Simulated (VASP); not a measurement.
# Te2O (P6/mmm) in VASP: notebook, part 2 of 2

VASP 6.6.1. The steps go on from the part before.

## Step 4: Relaxation of cell and atoms, PBE

This run uses another cell than the first one, of 21.99 Å³/atom.

Contents of INCAR:

```
SYSTEM = Te2O
PREC = Accurate ; ENCUT = 600
EDIFF = 1E-6 ; ISMEAR = 0
SIGMA = 0.1 ; LREAL = .False.
LASPH = .True. ; NELM = 80
ALGO = Normal ; ISIF = 3
LWAVE = .False. ; LCHARG = .False.
GGA = PE ; IBRION = 2
NSW = 100 ; EDIFFG = -0.01
```

Contents of KPOINTS:

```
regular mesh
0
Gamma
  12 12 14
  0 0 0
```

Contents of POSCAR:

```
Te2O
1.0
    4.9207722690      0.0000000000      0.0000000000
   -2.4603861345      4.2615137912      0.0000000000
    0.0000000000      0.0000000000      3.1461005112
Te O
2 1
Direct
    0.3333333333      0.6666666667      0.5000000000
    0.6666666667      0.3333333333      0.5000000000
    0.0000000000      0.0000000000      0.0000000000
```

Potentials or basis: VASP PAW PBE potentials, release 64 (Te, O).

On the command line:

```sh
$ cat potpaw_PBE.64/Te/POTCAR potpaw_PBE.64/O/POTCAR > POTCAR
$ mpirun -np 1 vasp_std > vasp.out
```

OUTCAR:

```text
SYSTEM = Te2O
   PREC = Accurate
   ENCUT = 600
   EDIFF = 1E-6
   ISMEAR = 0
   LREAL = .False.
   LASPH = .True.
   NELM = 80
   ISIF = 3
   GGA = PE
   IBRION = 2
   NSW = 100
   EDIFFG = -0.01

 ion  position               nearest neighbor table
   1  0.333  0.667  0.500-   2 2.84   2 2.84   2 2.84
   2  0.667  0.333  0.500-   1 2.84   1 2.84   1 2.84
   3  0.000  0.000  0.000-

  LATTYP: Found a hexagonal cell.
 ALAT       =     4.9207722690
 C/A-ratio  =     0.6393509675

  Lattice vectors:

 A1 = (   4.9207722690,   0.0000000000,   0.0000000000)
 A2 = (  -2.4603861345,   4.2615137912,   0.0000000000)
 A3 = (   0.0000000000,   0.0000000000,   3.1461005112)

Analysis of symmetry for initial positions (statically):
=====================================================================
 Subroutine PRICEL returns:
 Original cell was already a primitive cell.

 Routine SETGRP: Setting up the symmetry group for a
 hexagonal supercell.

 Subroutine GETGRP returns: Found 24 space group operations
 (whereof 24 operations were pure point group operations)
 out of a pool of 24 trial point group operations.

The static configuration has the point symmetry D_6h.

Analysis of symmetry for dynamics (positions and initial velocities):
=====================================================================
 Subroutine PRICEL returns:
 Original cell was already a primitive cell.

 Routine SETGRP: Setting up the symmetry group for a
 hexagonal supercell.

 Subroutine GETGRP returns: Found 24 space group operations
 (whereof 24 operations were pure point group operations)
 out of a pool of 24 trial point group operations.

The dynamic configuration has the point symmetry D_6h.

 Subroutine INISYM returns: Found 24 space group operations
[... 137 lines left out ...]
   NGX = 19   NGY = 19   NGZ = 13

--------------------------------------- Ionic step        1  -------------------------------------------

 number of electron      17.9999997 magnetization

 Free energy of the ion-electron system (eV)
  ---------------------------------------------------
  ext. energy  EPLUGINS =         0.00000000
  ---------------------------------------------------
  free energy    TOTEN  =        -9.40226495 eV

  energy without entropy =       -9.38671644  energy(sigma->0) =       -9.39449070

------------------------ aborting loop because EDIFF is reached ----------------------------------------

  FORCE on cell =-STRESS in cart. coord.  units (eV):
  Direction    XX          YY          ZZ          XY          YZ          ZX
  --------------------------------------------------------------------------------------
  -------------------------------------------------------------------------------------
  Total        0.0172050      0.0172050     -0.5741976      0.0000000      0.0000000      0.0000000
  in kB        0.4178255      0.4178255    -13.9444752      0.0000000      0.0000000      0.0000000
  external PRESSURE =      -4.3696081 kB  Pullay stress =       0.0000000 kB
[... 172 lines left out ...]
--------------------------------------- Ionic step        6  -------------------------------------------

 number of electron      17.9999999 magnetization

 Free energy of the ion-electron system (eV)
  ---------------------------------------------------
  ext. energy  EPLUGINS =         0.00000000
  ---------------------------------------------------
  free energy    TOTEN  =        -9.40526567 eV

  energy without entropy =       -9.38881050  energy(sigma->0) =       -9.39703809

 E-fermi :   6.7254     XC(G=0): -10.1197

 val. band max:        6.7238282093   @ k =   0.3333  -0.0000   0.2857
 cond. band min:       6.7272572759   @ k =   0.3333   0.2500   0.0000
 fundamental gap:      0.0034290667
 Fermi energy:         6.7253721234

 k-point     1 :       0.0000    0.0000    0.0000
  band No.  band energies     occupation
      1      -9.2576      2.00000
      2      -7.1573      2.00000
      3      -3.0116      2.00000
      4       1.6324      2.00000
      5       1.6324      2.00000
      6       4.1061      2.00000
      7       4.1061      2.00000
      8       6.3717      2.00000
      9       8.4060      0.00000
     10       8.7848      0.00000
     11       8.7848      0.00000
     12      11.5265      0.00000
     13      12.8295      0.00000
[... 354 lines left out ...]
  band No.  band energies     occupation
      1      -8.9535      2.00000
      2      -6.8965      2.00000
      3      -4.6249      2.00000
      4       0.9214      2.00000
      5       3.0076      2.00000
      6       5.7603      2.00000
      7       6.1528      2.00000
      8       6.4343      1.99996
      9       7.3060      0.00000
     10       8.0039      0.00000
     11       8.8165      0.00000
     12       9.8059      0.00000
     13      14.2725      0.00000

 [... further k-points ...]

------------------------ aborting loop because EDIFF is reached ----------------------------------------

  FORCE on cell =-STRESS in cart. coord.  units (eV):
  Direction    XX          YY          ZZ          XY          YZ          ZX
  --------------------------------------------------------------------------------------
  -------------------------------------------------------------------------------------
  Total       -0.0011020     -0.0011020      0.0064394      0.0000000      0.0000000      0.0000000
  in kB       -0.0269216     -0.0269216      0.1573071      0.0000000      0.0000000      0.0000000
  external PRESSURE =       0.0344879 kB  Pullay stress =       0.0000000 kB
[... 18 lines left out ...]
  FREE ENERGIE OF THE ION-ELECTRON SYSTEM (eV)
  ---------------------------------------------------
  free  energy   TOTEN  =        -9.4052656700 eV

  energy  without entropy=       -9.3888105023  energy(sigma->0) =       -9.39703809

 reached required accuracy - stopping structural energy minimisation
```

Wall time 6.6 min (1 thread of Intel Xeon 8481C, shared host); peak memory 0.33 GiB.

What came out:

```yaml
Free_energy: -9.4053 eV
Relaxed_volume: 21.86 Å³/atom
Relaxed_cell: a = 4.933 Å, b = 4.933 Å, c = 3.112 Å, α = 90.00°, β = 90.00°, γ = 120.00°
Space_group_after_relaxing_to_0.1_Å: P6/mmm (No. 191)
Energy_gained_by_relaxing: 1.0 meV/atom
Ionic_steps: 6
Pressure_after_relaxing: 0.0 GPa
Band_gap_on_the_k_mesh: zero (bands 9 and 10 overlap by 2.85 eV)
```

The path:
| step | energy change (eV) | largest force (eV/Å) | pressure (GPa) | volume (Å³) |
| --- | --- | --- | --- | --- |
| 1 | 0.0000 | 0.0000 | -0.44 | 65.97 |
| 2 | -0.0027 | 0.0000 | 0.18 | 65.40 |
| 3 | -0.0027 | 0.0000 | 0.26 | 65.31 |
| 4 | -0.0030 | 0.0000 | 0.02 | 65.57 |
| 5 | -0.0030 | 0.0000 | 0.05 | 65.53 |
| 6 | -0.0030 | 0.0000 | 0.00 | 65.59 |

Final structure:
```
Te O
1.0
     4.93338    0.00000    0.00000
    -2.46669    4.27243    0.00000
     0.00000    0.00000    3.11163
Te O
2 1
Direct
  0.33333 0.66667 0.50000
  0.66667 0.33333 0.50000
  0.00000 0.00000 0.00000
```

Levels at points of the mesh, in eV from the Fermi level:
| k point | band 6 | band 7 | band 8 | band 9 | band 10 | band 11 | band 12 | band 13 |
| --- | --- | --- | --- | --- | --- | --- | --- | --- |
| (0.00, 0.00, 0.00) | -2.62 | -2.62 | -0.35 | 1.68 | 2.06 | 2.06 | 4.80 | 6.10 |
| (0.50, 0.00, 0.00) | -0.96 | -0.44 | -0.02 | 1.15 | 2.07 | 2.07 | 3.27 | 6.59 |
| (0.00, 0.00, 0.50) | -3.62 | -2.79 | -1.35 | -1.03 | -1.03 | 1.10 | 1.10 | 4.34 |
| (0.50, 0.00, 0.50) | -4.27 | -2.94 | -1.22 | -0.16 | 0.19 | 2.56 | 3.70 | 4.91 |

Caveat: spin-orbit coupling is left out, which moves the levels of the heavy elements.

## Step 5: Single point, PBE

This run uses another cell than the first one, of 21.99 Å³/atom.

Contents of INCAR:

```
PREC = Accurate ; ENCUT = 600
EDIFF = 1E-6 ; ISMEAR = 0
SIGMA = 0.1 ; LREAL = False
LASPH = True ; NELM = 120
ALGO = Normal ; ISIF = 2
LWAVE = False ; LCHARG = False
GGA = PE ; NBANDS = 16
GGA_COMPAT = False
```

Contents of KPOINTS:

```
regular mesh
0
Gamma
  6 6 6
```

Contents of POSCAR:

```
Te2O
1.0
    4.9207722690     -0.0000000028      0.0000000000
   -2.4603861321      4.2615137926      0.0000000000
    0.0000000000      0.0000000000      3.1461005112
Te O
2 1
Direct
    0.3333333333      0.6666666667      0.5000000000
    0.6666666667      0.3333333333      0.5000000000
    0.0000000000      0.0000000000      0.0000000000
```

Potentials or basis: VASP PAW PBE potentials, release 64 (Te, O).

On the command line:

```sh
$ cat potpaw_PBE.64/Te/POTCAR potpaw_PBE.64/O/POTCAR > POTCAR
$ mpirun -np 1 vasp_std > vasp.out
```

OUTCAR:

```text
PREC = Accurate
   ENCUT = 600
   EDIFF = 1E-6
   ISMEAR = 0
   LREAL = False
   LASPH = True
   NELM = 120
   ISIF = 2
   GGA = PE

 ion  position               nearest neighbor table
   1  0.333  0.667  0.500-   2 2.84   2 2.84   2 2.84
   2  0.667  0.333  0.500-   1 2.84   1 2.84   1 2.84
   3  0.000  0.000  0.000-

  LATTYP: Found a hexagonal cell.
 ALAT       =     4.9207722690
 C/A-ratio  =     0.6393509675

  Lattice vectors:

[... 647 lines left out ...]

  FORCE on cell =-STRESS in cart. coord.  units (eV):
  Direction    XX          YY          ZZ          XY          YZ          ZX
  --------------------------------------------------------------------------------------
  -------------------------------------------------------------------------------------
  Total       -0.1238822     -0.1238822     -0.1242037      0.0000000     -0.0000000      0.0000000
  in kB       -3.0084983     -3.0084983     -3.0163063      0.0000000     -0.0000000      0.0000000
  external PRESSURE =      -3.0111010 kB  Pullay stress =       0.0000000 kB

 VOLUME and BASIS-vectors are now :
 -----------------------------------------------------------------------------
  energy-cutoff  :      600.00
  volume of cell :       65.97
      direct lattice vectors                 reciprocal lattice vectors
     4.920772269 -0.000000003  0.000000000     0.203220134  0.117329199  0.000000000
    -2.460386132  4.261513793  0.000000000     0.000000000  0.234658398  0.000000000
     0.000000000  0.000000000  3.146100511     0.000000000  0.000000000  0.317853799

 POSITION                                       TOTAL-FORCE (eV/Angst)
 -----------------------------------------------------------------------------------
      0.00000      2.84101      1.57305         0.000000     -0.000000      0.000000
      2.46039      1.42050      1.57305         0.000000      0.000000     -0.000000
      0.00000      0.00000      0.00000        -0.000000      0.000000      0.000000
 -----------------------------------------------------------------------------------
    total drift:                                0.000000     -0.000000      0.000000

  FREE ENERGIE OF THE ION-ELECTRON SYSTEM (eV)
  ---------------------------------------------------
  free  energy   TOTEN  =        -9.4031612221 eV

  energy  without entropy=       -9.3857869434  energy(sigma->0) =       -9.39447408
```

OSZICAR:

```text
N       E                     dE             d eps       ncg     rms          rms(c)
DAV:   1     0.758066718203E+02    0.75807E+02   -0.76837E+03   896   0.107E+03
DAV:   2    -0.862854467584E+01   -0.84435E+02   -0.78985E+02  1208   0.164E+02
DAV:   3    -0.134381475403E+02   -0.48096E+01   -0.47761E+01  1088   0.443E+01
DAV:   4    -0.134851077769E+02   -0.46960E-01   -0.46952E-01  1240   0.468E+00
DAV:   5    -0.134859727729E+02   -0.86500E-03   -0.86499E-03  1096   0.558E-01    0.158E+01
DAV:   6    -0.138912469527E+02   -0.40527E+00   -0.23227E+01   944   0.378E+01    0.242E+01
DAV:   7    -0.993515260266E+01    0.39561E+01   -0.21655E+01  1008   0.172E+01    0.773E+00
DAV:   8    -0.953092413333E+01    0.40423E+00   -0.19188E+00  1008   0.865E+00    0.482E+00
DAV:   9    -0.940335025518E+01    0.12757E+00   -0.48632E-01  1000   0.388E+00    0.155E+00
DAV:  10    -0.941193294006E+01   -0.85827E-02   -0.21998E-02  1072   0.945E-01    0.876E-01
DAV:  11    -0.940348635927E+01    0.84466E-02   -0.17305E-02   984   0.825E-01    0.289E-01
DAV:  12    -0.940342414385E+01    0.62215E-04   -0.19207E-03  1032   0.269E-01    0.203E-01
DAV:  13    -0.940345800484E+01   -0.33861E-04   -0.22530E-05  1120   0.355E-02    0.233E-01
DAV:  14    -0.940334403733E+01    0.11397E-03   -0.44107E-05  1008   0.394E-02    0.123E-01
DAV:  15    -0.940316211861E+01    0.18192E-03   -0.26683E-04  1016   0.912E-02    0.330E-02
DAV:  16    -0.940316129372E+01    0.82489E-06   -0.35778E-05  1064   0.360E-02    0.138E-02
DAV:  17    -0.940316122215E+01    0.71570E-07   -0.10646E-06   776   0.720E-03
   1 F= -.94031612E+01 E0= -.93944741E+01  d E =-.173743E-01
```

stdout:

```text
POSCAR found type information on POSCAR TeO
 POSCAR found :  2 types and       3 ions
 scaLAPACK will be used
 LDA part: xc-table for (Slater+PW92), standard interpolation
 POSCAR, INCAR and KPOINTS ok, starting setup
 FFT: planning ... GRIDC
 FFT: planning ... GRID_SOFT
 FFT: planning ... GRID
 WAVECAR not read
 entering main loop
```

Run time: 70 s. Hardware: 1 thread of Intel Xeon 8481C, shared host; peak memory 0.21 GiB.

Results:

- Free energy: -9.4032 eV
- Pressure: -0.3 GPa
- Band gap on the k mesh: zero (bands 9 and 10 overlap by 2.56 eV)

Caveat: spin-orbit coupling is left out, which moves the levels of the heavy elements.

## Step 6: Summary

```csv
task,cell,k mesh,cutoff (eV),gap on the mesh (eV),pressure (GPa),relaxed volume (Å³/atom)
relaxation of cell and atoms,"relaxed from a = 5.054, b = 5.054, c = 3.511 Å, angles 90.0, 90.0, 120.0°, 3 atoms",6 × 6 × 6,600,none,-0.2,21.96
single point,"a = 4.936, b = 4.936, c = 3.115 Å, angles 90.0, 90.0, 120.0°, 3 atoms",12 × 12 × 14,520,none,-0.1,-
relaxation of cell and atoms,"relaxed from a = 4.921, b = 4.921, c = 3.146 Å, angles 90.0, 90.0, 120.0°, 3 atoms",12 × 12 × 14,600,none,0.0,21.86
single point,"a = 4.921, b = 4.921, c = 3.146 Å, angles 90.0, 90.0, 120.0°, 3 atoms",6 × 6 × 6,600,none,-0.3,-
```

Alike in all rows: level PBE; potentials or basis VASP PAW PBE potentials, release 64 (Te, O); no spin polarisation; smearing gaussian 0.1 eV.

Caveats: spin-orbit coupling is left out, which moves the levels of the heavy elements; the volume moved by over 15 % at a fixed basis, so the end points are rough (at least some runs).

Total energies depend on the potentials used, so only differences within one code and one set of settings carry meaning.

The gap in the log of VASP goes by the Fermi energy; the results here count the filled bands.